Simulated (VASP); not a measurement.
A run of VASP 6.6.1 is set up as follows.

Contents of INCAR:

```
SYSTEM = Cd4InO
PREC = Accurate ; ENCUT = 520
EDIFF = 1E-7 ; ISMEAR = 0
SIGMA = 0.1 ; LREAL = .False.
LASPH = .True. ; NELM = 100
ALGO = Normal ; ISIF = 2
LWAVE = .False. ; LCHARG = .False.
GGA = PE ; NBANDS = 42
```

Contents of KPOINTS:

```
regular mesh
0
Gamma
  12 12 8
  0 0 0
```

POSCAR

```
Cd4InO
1.0
    5.3319430109      0.0000000000      0.0000000000
   -2.6659715054      4.6175980990      0.0000000000
    0.0000000000      0.0000000000      5.4454457177
Cd In O
4 1 1
Direct
    0.3333333333      0.6666666667      0.7553058023
    0.3333333333      0.6666666667      0.2446941977
    0.6666666667      0.3333333333      0.7553058023
    0.6666666667      0.3333333333      0.2446941977
    0.0000000000      0.0000000000      0.5000000000
    0.0000000000      0.0000000000      0.0000000000
```

Potentials or basis: VASP PAW PBE potentials, release 64 (Cd, In_d, O).

Command:

```sh
$ cat potpaw_PBE.64/Cd/POTCAR potpaw_PBE.64/In_d/POTCAR potpaw_PBE.64/O/POTCAR > POTCAR
$ mpirun -np 1 vasp_std > vasp.out
```

**Question.** Predict the largest force.

**Answer.** 0.015 eV/Å.

**Question.** What does it give for the pressure?

**Answer.** 0.3 GPa.

**Question.** What does it give for the band gap on the k mesh?

**Answer.** Zero (an odd number of electrons rules out a gap without spin polarisation).

Forces in eV/Å, atoms in the order of the input:
```
Cd   0.000  0.000 -0.015
Cd   0.000  0.000  0.015
Cd   0.000  0.000 -0.015
Cd   0.000  0.000  0.015
In   0.000  0.000  0.000
O    0.000  0.000  0.000
```

Caveat: spin-orbit coupling is left out, which moves the levels of the heavy elements.

Time and hardware: the PBE single point behind this (6 atoms in its input) took 16 min of wall time on one MPI rank of Intel Xeon 8259CL. The host was shared with other jobs.
